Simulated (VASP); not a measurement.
Wanted: the native input for a VASP 6.6.1 run.

| Property | Result |
| --- | --- |
| Task | relaxation of cell and atoms |
| Functional | LDA |
| Potentials or basis | VASP PAW LDA potentials, release 64 (Ca_sv) |
| Cutoff | 500 eV |
| k mesh | 10 × 10 × 10 |
| Occupations | gaussian, width 0.1 eV |
| Spin | no spin polarisation |
| Dipole correction | no |
| Further INCAR settings | ALGO = Normal; EDIFF = 1e-07; IBRION = 2; EDIFFG = -0.002; NSW = 100; ISIF = 3 |

The structure of Ca lies in POSCAR:

```
Ca
1.0
    0.0000000000      2.8005000000      2.8005000000
    2.8005000000      0.0000000000      2.8005000000
    2.8005000000      2.8005000000      0.0000000000
Ca
1
Direct
    0.0000000000      0.0000000000      0.0000000000
```

These files were run (other wordings do the same):

INCAR

```
PREC = Accurate
ENCUT = 500
EDIFF = 1E-7
ISMEAR = 0
SIGMA = 0.1
LREAL = False
LASPH = True
NELM = 120
ALGO = Normal
ISIF = 3
LWAVE = False
LCHARG = False
GGA = CA
IBRION = 2
NSW = 100
EDIFFG = -0.002
GGA_COMPAT = False
NELMIN = 4
```

KPOINTS

```
Automatic mesh
0
Gamma
  10 10 10
```

Potentials or basis: VASP PAW LDA potentials, release 64 (Ca_sv).

Launch:

```sh
$ cat potpaw_LDA.64/Ca_sv/POTCAR > POTCAR
$ mpirun -np 1 vasp_std > vasp.out
```

It gave:

```yaml
Relaxed_volume: 38.05 Å³/atom
Relaxed_cell: a = 3.775 Å, b = 3.775 Å, c = 3.775 Å, α = 60.00°, β = 60.00°, γ = 60.00°
Space_group_after_relaxing_to_0.1_Å: Fm-3m (No. 225)
Energy_gained_by_relaxing: 44.5 meV/atom
Ionic_steps: 4
Pressure_after_relaxing: 0.0 GPa
Band_gap_on_the_k_mesh: zero (bands 5 and 6 overlap by 0.08 eV)
```

It took 72 s on 1 thread of Intel(R) Xeon(R) Processor (Emerald Rapids), with other jobs on the host, peak memory 0.16 GiB.
